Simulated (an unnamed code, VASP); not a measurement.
## SiHgRh: VASP beside the unnamed code

```
CELL_PARAMETERS angstrom
4.44614 0.00000 0.00000
-2.22307 3.85047 0.00000
0.00000 0.00000 2.89031
ATOMIC_POSITIONS crystal
Si 0.33333 0.66667 0.50000
Hg 0.00000 0.00000 0.50000
Rh 0.66667 0.33333 0.00000
```

Change from the starting cell: species swapped into the CeNiAs type (P-6m2, No. 187).

Alike in both runs: functional PBE; k mesh 6 × 6 × 6; occupations gaussian, width 0.1 eV; no spin polarisation.

The unnamed code relaxed the structure, and its values are those at the end. VASP's run is a single point on that final structure, the one shown.

```csv
,VASP,unnamed code
version,VASP 6.6.1,unnamed code
potentials or method,"VASP PAW PBE potentials, release 64 (Si, Hg, Rh_pv)","scalar-relativistic, plane waves, PAW"
plane-wave cutoff (eV),520,420
valence electrons in the cell,31,41
```

The unnamed code gave:

```
gap on the k mesh at the Fermi level (eV) : none
pressure (GPa)                            : 0.2
```

Problem. What did VASP give for the same quantities?

Solution. gap on the k mesh at the Fermi level (eV): none; pressure (GPa): 0.9.

A gap of «none» marks a metal or a gap that the smearing closes. VASP's potentials hold 31 valence electrons a cell and the unnamed code's 41, so a difference there can come from the potentials and not from the codes.

The k mesh is coarse, so the values compare programs but aren't converged. Spin-orbit coupling is off throughout.

Run times:

- unnamed code: 14 s of wall time on 1 thread of an Arm Neoverse V2, started by `dft run input.yaml --threads 1 --pin off --max-ram 2560MiB --backend cpu --events-out ev --progress --plain --runs-dir out`.

Each run was timed once on a shared host, so it is rough. The unnamed code's time covers its whole relaxation, of 4 steps. The unnamed code was a development build.
